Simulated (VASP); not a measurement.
# SiNi (NiAs type) (P6_3/mmc) in VASP: single point with PBE

Aim: the single point of SiNi (NiAs type) with PBE.

All numbers are computed with VASP 6.6.1; they aren't measurements. Logs are shortened: lines on timing, memory, paths and dates and some standing lists are left out, and cuts for length are marked.

## 1. The cell of the first run

The structure is hexagonal, space group P6_3/mmc (No. 194). The conventional cell has a = 2.218 Å, b = 2.218 Å, c = 6.644 Å, α = 90.00°, β = 90.00°, γ = 120.00°. Within 2.8 Å of Ni (site symmetry -3m) lie 6 Si at 2.10 Å and 6 Ni at 2.22 Å. Si (site symmetry -6m2) has 6 Ni at 2.10 Å and 6 Si at 2.22 Å within 2.8 Å.

## 2. Single point, PBE (7.08 Å³/atom)

File POSCAR:

```
SiNi
1.0
    2.2181833842      0.0000000000      0.0000000000
   -1.1090916922      1.9210031610      0.0000000000
    0.0000000000      0.0000000000      6.6443899929
Ni Si
2 2
Direct
    0.0000000000      0.0000000000      0.0000000000
    0.0000000000      0.0000000000      0.5000000000
    0.3333333333      0.6666666667      0.2500000000
    0.6666666667      0.3333333333      0.7500000000
```

File INCAR.step1:

```
PREC = Accurate
ENCUT = 510
EDIFF = 1E-6
ISMEAR = -1
SIGMA = 0.1
LREAL = False
LASPH = True
NELM = 120
ALGO = Normal
ISIF = 2
LWAVE = False
LCHARG = True
LMAXMIX = 4
GGA = PE
NBANDS = 30
GGA_COMPAT = False
NEDOS = 2001
LORBIT = 11
```

File KPOINTS.step1:

```
Automatic mesh
0
Gamma
  11 11 6
```

File INCAR.step2:

```
PREC = Accurate
ENCUT = 510
EDIFF = 1E-6
ISMEAR = -5
SIGMA = 0.1
LREAL = False
LASPH = True
NELM = 120
ALGO = Normal
ISIF = 2
LWAVE = False
LCHARG = False
LMAXMIX = 4
GGA = PE
LORBIT = 10
NBANDS = 30
NEDOS = 2001
ICHARG = 11
GGA_COMPAT = False
```

File KPOINTS.step2:

```
Automatic mesh
0
Gamma
  17 17 9
```

Potentials or basis: VASP PAW PBE potentials, release 64 (Ni_sv_GW, Si).

Started as:

```bash
$ cat potpaw_PBE.64/Ni_sv_GW/POTCAR potpaw_PBE.64/Si/POTCAR > POTCAR
$ cp INCAR.step1 INCAR
$ cp KPOINTS.step1 KPOINTS
$ mpirun -np 1 vasp_std > vasp.out
$ cp INCAR.step2 INCAR
$ cp KPOINTS.step2 KPOINTS
$ mpirun -np 1 vasp_std > vasp.out
```

OUTCAR:

```text
PREC = Accurate
   ENCUT = 510
   EDIFF = 1E-6
   ISMEAR = -5
   LREAL = False
   LASPH = True
   NELM = 120
   ISIF = 2
   GGA = PE
   LORBIT = 10
   ICHARG = 11

 ion  position               nearest neighbor table
   1  0.000  0.000  0.000-   3 2.10   4 2.10   4 2.10   3 2.10   4 2.10   3 2.10
   2  0.000  0.000  0.500-   3 2.10   4 2.10   4 2.10   3 2.10   4 2.10   3 2.10
   3  0.333  0.667  0.250-   1 2.10   2 2.10   1 2.10   2 2.10   1 2.10   2 2.10
   4  0.667  0.333  0.750-   1 2.10   2 2.10   1 2.10   2 2.10   1 2.10   2 2.10

  LATTYP: Found a hexagonal cell.
 ALAT       =     2.2181833842
 C/A-ratio  =     2.9954196034

  Lattice vectors:

 A1 = (   2.2181833842,   0.0000000000,   0.0000000000)
 A2 = (  -1.1090916922,   1.9210031610,   0.0000000000)
 A3 = (   0.0000000000,   0.0000000000,   6.6443899929)

Analysis of symmetry for initial positions (statically):
=====================================================================
 Subroutine PRICEL returns:
 Original cell was already a primitive cell.

 Routine SETGRP: Setting up the symmetry group for a
 hexagonal supercell.

 Subroutine GETGRP returns: Found 24 space group operations
 (whereof 12 operations were pure point group operations)
 out of a pool of 24 trial point group operations.

The static configuration has the point symmetry D_3d.
 The point group associated with its full space group is D_6h.

Analysis of symmetry for dynamics (positions and initial velocities):
=====================================================================
 Subroutine PRICEL returns:
 Original cell was already a primitive cell.

 Routine SETGRP: Setting up the symmetry group for a
 hexagonal supercell.

 Subroutine GETGRP returns: Found 24 space group operations
 (whereof 12 operations were pure point group operations)
 out of a pool of 24 trial point group operations.

The dynamic configuration has the point symmetry D_3d.
 The point group associated with its full space group is D_6h.

 Subroutine INISYM returns: Found 24 space group operations
 (whereof 12 operations are pure point group operations),
 and found     1 'primitive' translations

----------------------------------------------------------------------------------------

                                     Primitive cell

  volume of cell :      28.3127

  direct lattice vectors                    reciprocal lattice vectors
     2.218183384  0.000000000  0.000000000     0.450819354  0.260280675  0.000000000
[... 103 lines left out ...]
   NELECT =      44.0000    total number of electrons
   NUPDOWN=      -1.0000    fix difference up-down
   EMIN   =  10.00;   EMAX   =-10.00  energy-range for DOS
   EFERMI =   0.00;   METHOD = LEGACY
   ISMEAR =    -5;   SIGMA  =   0.10  broadening in eV -4-tet -1-fermi 0-gaus
   EFERMI_NEDOS =   21; number of points for ismear=-14 and -15
   IALGO  =     38    algorithm
   IMIX   =      4    mixing-type and parameters
     AMIX     =   0.40;   BMIX     =  1.00
     AMIX_MAG =   1.60;   BMIX_MAG =  1.00
  volume/ion in A,a.u.               =       7.08        47.77
  Fermi-wavevector in a.u.,A,eV,Ry     =   1.896264  3.583420 48.924072  3.595818
  Thomas-Fermi vector in A             =   2.936320
   LORBIT       =     10    0 simple, 1 ext, 2 COOP (PROOUT), +10 PAW based schemes
   GGA     = PE    functional components
   LHFCALC =     F    Hartree Fock is set to
   AEXX    =    0.0000 exact exchange contribution
   IVDW    =     0    specifies the selected vdW correction
   LEPSILON=     F    determine dielectric tensor
   LRPA    =     F    only Hartree local field effects (RPA)
 non-spin polarized calculation
 Fermi weights with tetrahedron method with Bloechl corrections
  energy-cutoff  :      510.00
  volume of cell :       28.31
 maximum number of plane-waves:       755

 number of electron      44.0000071 magnetization

 Free energy of the ion-electron system (eV)
  ---------------------------------------------------
  ext. energy  EPLUGINS =         0.00000000
  ---------------------------------------------------
  free energy    TOTEN  =       -15.32558200 eV

  energy without entropy =      -15.32558200  energy(sigma->0) =      -15.32558200

 E-fermi :  19.8124     XC(G=0): -15.6091

 val. band max:       19.8784673680   @ k =   0.2941   0.1176   0.0000
 cond. band min:      19.7057077560   @ k =   0.2941   0.2353   0.1111
 fundamental gap:     -0.1727596120
 Fermi energy:        19.8124255897

 k-point     1 :       0.0000    0.0000    0.0000
  band No.  band energies     occupation
      1     -85.9541      2.00000
      2     -85.9525      2.00000
      3     -46.7287      2.00000
      4     -46.7211      2.00000
      5     -45.9708      2.00000
      6     -45.9708      2.00000
[... 781 lines left out ...]
     29      31.1749      0.00000
     30      33.6386      0.00000

 [... further k-points ...]

------------------------ aborting loop because EDIFF is reached ----------------------------------------

  FORCE on cell =-STRESS in cart. coord.  units (eV):
  Direction    XX          YY          ZZ          XY          YZ          ZX
  --------------------------------------------------------------------------------------
  -------------------------------------------------------------------------------------
  Total       45.1757316     45.1757316     45.4857700     -0.0000000     -0.0000000      0.0000000
  in kB     2556.4372326   2556.4372326   2573.9819112     -0.0000001     -0.0000000      0.0000000
  external PRESSURE =    2562.2854588 kB  Pullay stress =       0.0000000 kB

 VOLUME and BASIS-vectors are now :
 -----------------------------------------------------------------------------
  energy-cutoff  :      510.00
  volume of cell :       28.31
      direct lattice vectors                 reciprocal lattice vectors
     2.218183384  0.000000000  0.000000000     0.450819354  0.260280675  0.000000000
    -1.109091692  1.921003161  0.000000000     0.000000000  0.520561351  0.000000000
     0.000000000  0.000000000  6.644389993     0.000000000  0.000000000  0.150502906

 POSITION                                       TOTAL-FORCE (eV/Angst)
 -----------------------------------------------------------------------------------
      0.00000      0.00000      0.00000        -0.000000      0.000000     -0.000000
      0.00000      0.00000      3.32219        -0.000000      0.000000     -0.000000
     -0.00000      1.28067      1.66110         0.000000      0.000000      0.000000
      1.10909      0.64033      4.98329        -0.000000     -0.000000      0.000000
 -----------------------------------------------------------------------------------
    total drift:                                0.000000      0.000000      0.000000

  FREE ENERGIE OF THE ION-ELECTRON SYSTEM (eV)
  ---------------------------------------------------
  free  energy   TOTEN  =       -15.3255820020 eV

  energy  without entropy=      -15.3255820020  energy(sigma->0) =      -15.32558200

 total charge

# of ion       s       p       d       f       tot
--------------------------------------------------
    1        2.328   6.780   8.143   0.019  17.270
    2        2.328   6.780   8.143   0.019  17.270
    3        0.777   1.306   0.000   0.000   2.084
    4        0.777   1.306   0.000   0.000   2.084
--------------------------------------------------
tot          6.211  16.173  16.286   0.037  38.708
```

Run time: 68 s. Hardware: 1 thread of Intel Xeon 6975P-C (Granite Rapids), shared host; peak memory 0.25 GiB.

What came out:

```
Valence electrons inside the program's atomic spheres : Ni 17.27; Si 2.08
```
